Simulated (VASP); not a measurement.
# TePt (P1) in VASP: single point with r2SCAN

Aim: the single point of TePt with r2SCAN.

All numbers are computed with VASP 6.6.1; they aren't measurements. Logs are shortened: lines on timing, memory, paths and dates and some standing lists are left out, and cuts for length are marked.

## 1. The cell of the first run

The typed cell holds 16 atoms: a = 8.511 Å, b = 8.511 Å, c = 5.606 Å, α = 90.00°, β = 90.00°, γ = 120.00°.

## 2. Single point, r2SCAN

The input, POSCAR:

```
TePt
1.0
    8.5108050000      0.0000000000      0.0000000000
   -4.2554020000      7.3705730000      0.0000000000
    0.0000000000      0.0000000000      5.6059720000
Te Pt
8 8
Direct
    0.1671517025      0.3404495146      0.2376615509
    0.3375621377      0.1778192822      0.7609110427
    0.1550771817      0.8181950033      0.2553863986
    0.3324947789      0.6596369102      0.7394710498
    0.6621833025      0.3364528104      0.2518253748
    0.8381704923      0.1709936256      0.7472561404
    0.6657077387      0.8349259956      0.2491193320
    0.8230120666      0.6531329382      0.7614647380
    0.0034796765     -0.0001704074      0.0013838813
    0.0038686959      0.0083758753      0.4979716274
   -0.0037056909      0.5010477476     -0.0092553084
   -0.0029239788      0.5027333696      0.4959512820
    0.4971346947     -0.0050139928      0.0033130740
    0.4963797030     -0.0104411150      0.4981114783
    0.5000704864      0.4965035961      0.0116290270
    0.5092777232      0.5021954195      0.5019215223
```

The input, INCAR.step1:

```
ALGO = Normal
EDIFF = 1E-4
ENCUT = 520
GGA = PE
ISMEAR = -1
LASPH = True
LCHARG = False
LREAL = Auto
LWAVE = True
NBANDS = 78
NELM = 60
PREC = Accurate
SIGMA = 0.146
```

The input, INCAR.step2:

```
ALGO = Normal
EDIFF = 1E-7
ENCUT = 520
ISIF = 2
ISMEAR = -1
ISTART = 1
LASPH = True
LCHARG = False
LMIXTAU = True
LREAL = Auto
LWAVE = False
METAGGA = R2SCAN
NBANDS = 78
NELM = 60
PREC = Accurate
SIGMA = 0.146
```

The input, KPOINTS:

```
k-points
0
Gamma
  3 3 2
```

Potentials or basis: VASP PAW PBE potentials, release 64 (Te, Pt).

On the command line:

```bash
> cat potpaw_PBE.64/Te/POTCAR potpaw_PBE.64/Pt/POTCAR > POTCAR
> cp INCAR.step1 INCAR
> mpirun -np 1 vasp_std > vasp.out
> cp INCAR.step2 INCAR
> mpirun -np 1 vasp_std > vasp.out
```

OUTCAR:

```text
EDIFF = 1E-7
   ENCUT = 520
   ISIF = 2
   ISMEAR = -1
   ISTART = 1
   LASPH = True
   LREAL = Auto
   METAGGA = R2SCAN
   NELM = 60
   PREC = Accurate

 ion  position               nearest neighbor table
   1  0.167  0.340  0.238-  15 2.76  11 2.81   9 2.84  12 2.85  10 2.85  16 2.93   2 3.63   4 3.65
                             6 3.67   4 3.67
   2  0.338  0.178  0.761-  15 2.74  16 2.80   9 2.81  10 2.87  13 2.87  14 2.95   1 3.63   5 3.65

   3  0.155  0.818  0.255-  12 2.69  11 2.77   9 2.84  14 2.86  10 2.87  13 2.89   4 3.67
   4  0.332  0.660  0.739-  14 2.78  16 2.80  12 2.83  11 2.85  15 2.88  13 2.88   1 3.65   1 3.67
                             3 3.67
   5  0.662  0.336  0.252-  15 2.73  16 2.74  12 2.82  11 2.86  13 2.88  14 2.91   8 3.61   2 3.65

   6  0.838  0.171  0.747-  11 2.79  10 2.79  12 2.82   9 2.86  14 2.88  13 2.90   1 3.67
   7  0.666  0.835  0.249-  14 2.77  13 2.79  15 2.83  16 2.83   9 2.85  10 2.86
   8  0.823  0.653  0.761-  11 2.72  16 2.73  15 2.76  12 2.82   9 2.89  10 3.01   5 3.61
   9  0.003  1.000  0.001-  10 2.78   2 2.81  10 2.82   1 2.84   3 2.84   7 2.85   6 2.86   8 2.89

  10  0.004  0.008  0.498-   9 2.78   6 2.79   9 2.82   1 2.85   7 2.86   3 2.87   2 2.87   8 3.01

  11  0.996  0.501  0.991-   8 2.72   3 2.77  12 2.77   6 2.79   1 2.81  12 2.83   4 2.85   5 2.86

  12  0.997  0.503  0.496-   3 2.69  11 2.77   8 2.82   5 2.82   6 2.82   4 2.83  11 2.83   1 2.85

  13  0.497  0.995  0.003-  14 2.77   7 2.79  14 2.83   2 2.87   5 2.88   4 2.88   3 2.89   6 2.90

  14  0.496  0.990  0.498-   7 2.77  13 2.77   4 2.78  13 2.83   3 2.86   6 2.88   5 2.91   2 2.95

  15  0.500  0.497  0.012-   5 2.73   2 2.74  16 2.75   8 2.76   1 2.76   7 2.83  16 2.86   4 2.88

  16  0.509  0.502  0.502-   8 2.73   5 2.74  15 2.75   2 2.80   4 2.80   7 2.83  15 2.86   1 2.93

  LATTYP: Found a hexagonal cell.
 ALAT       =     8.5108050000
 C/A-ratio  =     0.6586888079

  Lattice vectors:

 A1 = (   8.5108050000,   0.0000000000,   0.0000000000)
 A2 = (  -4.2554020000,   7.3705730000,   0.0000000000)
 A3 = (   0.0000000000,   0.0000000000,   5.6059720000)

Analysis of symmetry for initial positions (statically):
=====================================================================
 Subroutine PRICEL returns:
 Original cell was already a primitive cell.

 Routine SETGRP: Setting up the symmetry group for a
 hexagonal supercell.

 Subroutine GETGRP returns: Found  1 space group operations
 (whereof  1 operations were pure point group operations)
 out of a pool of 24 trial point group operations.

The static configuration has the point symmetry C_1 .

Analysis of symmetry for dynamics (positions and initial velocities):
=====================================================================
 Subroutine PRICEL returns:
 Original cell was already a primitive cell.

 Routine SETGRP: Setting up the symmetry group for a
 hexagonal supercell.

 Subroutine GETGRP returns: Found  1 space group operations
 (whereof  1 operations were pure point group operations)
 out of a pool of 24 trial point group operations.

The dynamic configuration has the point symmetry C_1 .

 Subroutine INISYM returns: Found  1 space group operations
 (whereof  1 operations are pure point group operations),
 and found     1 'primitive' translations

----------------------------------------------------------------------------------------

                                     Primitive cell

  volume of cell :     351.6599

  direct lattice vectors                    reciprocal lattice vectors
     8.510805000  0.000000000  0.000000000     0.117497699  0.067837323  0.000000000
    -4.255402000  7.370573000  0.000000000     0.000000000  0.135674662  0.000000000
     0.000000000  0.000000000  5.605972000     0.000000000  0.000000000  0.178381198

  length of vectors
     8.510805000  8.510804458  5.605972000     0.135674653  0.135674662  0.178381198

  position of ions in fractional coordinates (direct lattice)
     0.167151703  0.340449515  0.237661551
     0.337562138  0.177819282  0.760911043
     0.155077182  0.818195003  0.255386399
     0.332494779  0.659636910  0.739471050
     0.662183302  0.336452810  0.251825375
     0.838170492  0.170993626  0.747256140
[... 8 lines left out ...]
     0.500070486  0.496503596  0.011629027
     0.509277723  0.502195419  0.501921522

  ion indices of the primitive-cell ions
   primitive index   ion index
                 1           1
                 2           2
                 3           3
                 4           4
                 5           5
                 6           6
[... 8 lines left out ...]
                15          15
                16          16

----------------------------------------------------------------------------------------

 KPOINTS: k-points

Automatic generation of k-mesh.
 Grid dimensions read from file:
 generate k-points for:    3    3    2

 Generating k-lattice:

  Cartesian coordinates                     Fractional coordinates (reciprocal lattice)
     0.039165900  0.022612441  0.000000000     0.333333333  0.000000000  0.000000000
     0.000000000  0.045224887  0.000000000     0.000000000  0.333333333  0.000000000
     0.000000000  0.000000000  0.089190599     0.000000000  0.000000000  0.500000000

  Length of vectors
     0.045224884  0.045224887  0.089190599

  Shift w.r.t. Gamma in fractional coordinates (k-lattice)
     0.000000000  0.000000000  0.000000000

 Subroutine IBZKPT returns following result:
 ===========================================

 Found     10 irreducible k-points:

 Following reciprocal coordinates:
            Coordinates               Weight
  0.000000  0.000000  0.000000      1.000000
  0.333333  0.000000  0.000000      2.000000
  0.000000  0.333333  0.000000      2.000000
 -0.333333  0.333333  0.000000      2.000000
  0.333333  0.333333  0.000000      2.000000
  0.000000  0.000000  0.500000      1.000000
  0.333333  0.000000  0.500000      2.000000
  0.000000  0.333333  0.500000      2.000000
 -0.333333  0.333333  0.500000      2.000000
  0.333333  0.333333  0.500000      2.000000
   k-points           NKPTS =     10   k-points in BZ     NKDIM =     10   number of bands    NBANDS=     78
   number of dos      NEDOS =    301   number of ions     NIONS =     16
   total plane-waves  NPLWV = 172032
   dimension x,y,z NGX =    64 NGY =   64 NGZ =   42
   dimension x,y,z NGXF=   128 NGYF=  128 NGZF=   84
   ions per type =               8   8
   NGX,Y,Z   is equivalent  to a cutoff of  12.50, 12.50, 12.46 a.u.
   NGXF,Y,Z  is equivalent  to a cutoff of  25.00, 25.00, 24.91 a.u.
 SYSTEM =  unknown system
   PREC   = accura    normal or accurate (medium, high low for compatibility)
   ISTART =      1    job   : 0-new  1-cont  2-samecut
   ICHARG =      0    charge: 1-file 2-atom 10-const
   ISPIN  =      1    spin polarized calculation?
   LNONCOLLINEAR =      F non collinear calculations
   LSORBIT =      F    spin-orbit coupling
   LASPH  =      T    aspherical Exc in radial PAW
   ENCUT  =  520.0 eV  38.22 Ry    6.18 a.u.  15.82 15.82 10.42*2*pi/ulx,y,z
   NELM   =     60;   NELMIN=  2; NELMDL=  0     # of ELM steps
   EDIFF  = 0.1E-06   stopping-criterion for ELM
   LREAL  =      T    real-space projection
   EDIFFG = 0.1E-05   stopping-criterion for IOM
   NSW    =      0    number of steps for IOM
   IBRION =     -1    ionic relax: 0-MD 1-quasi-New 2-CG
   NFREE  =      0    steps in history (QN), initial steepest desc. (CG)
   ISIF   =      2    stress and relaxation
   ISYM   =      2    0-nonsym 1-usesym 2-fastsym
   POTIM  = 0.5000    time-step for ionic-motion
   TEBEG  =    0.0;   TEEND  =   0.0 temperature during run
   PSTRESS=    0.0 pullay stress
   NELECT =     128.0000    total number of electrons
   NUPDOWN=      -1.0000    fix difference up-down
   EMIN   =  10.00;   EMAX   =-10.00  energy-range for DOS
   EFERMI =   0.00;   METHOD = LEGACY
   ISMEAR =    -1;   SIGMA  =   0.15  broadening in eV -4-tet -1-fermi 0-gaus
   EFERMI_NEDOS =   21; number of points for ismear=-14 and -15
   IALGO  =     38    algorithm
   IMIX   =      4    mixing-type and parameters
     AMIX     =   0.40;   BMIX     =  1.00
     AMIX_MAG =   1.60;   BMIX_MAG =  1.00
  volume/ion in A,a.u.               =      21.98       148.32
  Fermi-wavevector in a.u.,A,eV,Ry     =   1.168882  2.208866 18.589427  1.366284
  Thomas-Fermi vector in A             =   2.305362
   LORBIT       =      0    0 simple, 1 ext, 2 COOP (PROOUT), +10 PAW based schemes
   METAGGA = R2SCAN    functional components
   LHFCALC =     F    Hartree Fock is set to
   AEXX    =    0.0000 exact exchange contribution
   IVDW    =     0    specifies the selected vdW correction
   LEPSILON=     F    determine dielectric tensor
   LRPA    =     F    only Hartree local field effects (RPA)
 non-spin polarized calculation
  energy-cutoff  :      520.00
  volume of cell :      351.66
 maximum number of plane-waves:      9510
   NGX = 31   NGY = 31   NGZ = 21

 number of electron     128.0000005 magnetization

 Free energy of the ion-electron system (eV)
  ---------------------------------------------------
  ext. energy  EPLUGINS =         0.00000000
  ---------------------------------------------------
  free energy    TOTEN  =      -618.71866745 eV

  energy without entropy =     -618.16712123  energy(sigma->0) =     -618.44289434

 E-fermi :   9.3044     XC(G=0): -11.8093

 val. band max:        9.2985226579   @ k =   0.0000   0.0000   0.0000
 cond. band min:       9.4599443481   @ k =   0.3333   0.3333   0.0000
 fundamental gap:      0.1614216901
 Fermi energy:         9.3044046663

 k-point     1 :       0.0000    0.0000    0.0000
  band No.  band energies     occupation
      1      -5.3077      2.00000
      2      -3.6569      2.00000
      3      -3.5840      2.00000
      4      -3.5218      2.00000
      5      -3.4695      2.00000
      6      -3.4426      2.00000
[... 68 lines left out ...]
     75      12.6552      0.00000
     76      12.8310      0.00000

 k-point     2 :       0.3333    0.0000    0.0000
  band No.  band energies     occupation
      1      -5.0385      2.00000
      2      -4.3296      2.00000
      3      -3.8147      2.00000
      4      -3.6918      2.00000
      5      -3.2639      2.00000
      6      -3.1985      2.00000
[... 68 lines left out ...]
     75      12.4019      0.00000
     76      12.4930      0.00000

 k-point     3 :       0.0000    0.3333    0.0000
  band No.  band energies     occupation
      1      -5.0523      2.00000
      2      -4.2740      2.00000
      3      -3.8063      2.00000
      4      -3.7554      2.00000
      5      -3.2510      2.00000
      6      -3.1965      2.00000
[... 542 lines left out ...]
     75      12.3600      0.00000
     76      12.3937      0.00000

 k-point    10 :       0.3333    0.3333    0.5000
  band No.  band energies     occupation
      1      -3.9380      2.00000
      2      -3.8463      2.00000
      3      -3.8137      2.00000
      4      -3.7910      2.00000
      5      -3.6993      2.00000
      6      -3.6420      2.00000
[... 68 lines left out ...]
     75      12.7684      0.00000
     76      12.8093      0.00000
 [bands above 76 left out]

------------------------ aborting loop because EDIFF is reached ----------------------------------------

  FORCE on cell =-STRESS in cart. coord.  units (eV):
  Direction    XX          YY          ZZ          XY          YZ          ZX
  --------------------------------------------------------------------------------------
  -------------------------------------------------------------------------------------
  Total        1.4019150      1.3752027     -2.8287429     -0.1797096     -0.2521120     -0.0022738
  in kB        6.3871845      6.2654820    -12.8878727     -0.8187646     -1.1486331     -0.0103593
  external PRESSURE =      -0.0784021 kB  Pullay stress =       0.0000000 kB

 VOLUME and BASIS-vectors are now :
 -----------------------------------------------------------------------------
  energy-cutoff  :      520.00
  volume of cell :      351.66
      direct lattice vectors                 reciprocal lattice vectors
     8.510805000  0.000000000  0.000000000     0.117497699  0.067837323  0.000000000
    -4.255402000  7.370573000  0.000000000     0.000000000  0.135674662  0.000000000
     0.000000000  0.000000000  5.605972000     0.000000000  0.000000000  0.178381198

 POSITION                                       TOTAL-FORCE (eV/Angst)
 -----------------------------------------------------------------------------------
     -0.02615      2.50931      1.33232        -0.008655     -0.284621      0.174198
      2.11623      1.31063      4.26565         0.088809     -0.867469     -0.259965
     -2.16192      6.03057      1.43169         0.028324      0.899028     -0.064177
      0.02278      4.86190      4.14545        -0.050914      0.328428      0.113934
      4.20397      2.47985      1.41173         0.454037     -0.644686      0.204384
      6.40586      1.26032      4.18910        -0.205834     -0.316650     -0.110579
[... 8 lines left out ...]
      2.14318      3.65952      0.06519        -0.210656      0.258137     -0.363653
      2.19732      3.70147      2.81376        -0.356751      0.020752      0.256914
 -----------------------------------------------------------------------------------
    total drift:                                0.010273      0.001116      0.006072

  FREE ENERGIE OF THE ION-ELECTRON SYSTEM (eV)
  ---------------------------------------------------
  free  energy   TOTEN  =      -618.7186674464 eV

  energy  without entropy=     -618.1671212346  energy(sigma->0) =     -618.44289434
```

It took 18 min on 1 thread of Intel Xeon Platinum 8488C (Sapphire Rapids), shared host; peak memory 0.55 GiB.

Results:

```yaml
Free_energy: -618.7187 eV
Pressure: 0.0 GPa
Largest_force: 0.910 eV/Å
Band_gap_on_the_k_mesh: zero (bands 64 and 65 overlap by 0.61 eV)
```

Forces on the atoms (eV/Å):
```
Te  -0.009 -0.285  0.174
Te   0.089 -0.867 -0.260
Te   0.028  0.899 -0.064
Te  -0.051  0.328  0.114
Te   0.454 -0.645  0.204
Te  -0.206 -0.317 -0.111
Te   0.222  0.114 -0.026
Te   0.071  0.846 -0.104
Pt  -0.113 -0.018 -0.152
Pt   0.107 -0.102  0.134
Pt   0.122 -0.249  0.274
Pt   0.067 -0.292 -0.037
Pt  -0.061  0.067 -0.294
Pt  -0.154  0.241  0.253
Pt  -0.211  0.258 -0.364
Pt  -0.357  0.021  0.257
```

Levels at points of the mesh, in eV from the Fermi level:
```
           k point  band 61  band 62  band 63  band 64  band 65  band 66
(0.00, 0.00, 0.00)    -1.79    -1.73    -0.01     0.28     1.02     1.14
(0.00, 0.00, 0.50)    -0.56    -0.49     0.18     0.18     0.27     0.28
```

Caveat: the k points lie up to 0.56 Å⁻¹ apart, too coarse for converged energies and pressures of a metal; the atoms stand as in a frame of molecular dynamics; the PAW data sets were made with another functional, which shifts forces and pressure a little; spin-orbit coupling is left out, which moves the levels of the heavy elements.
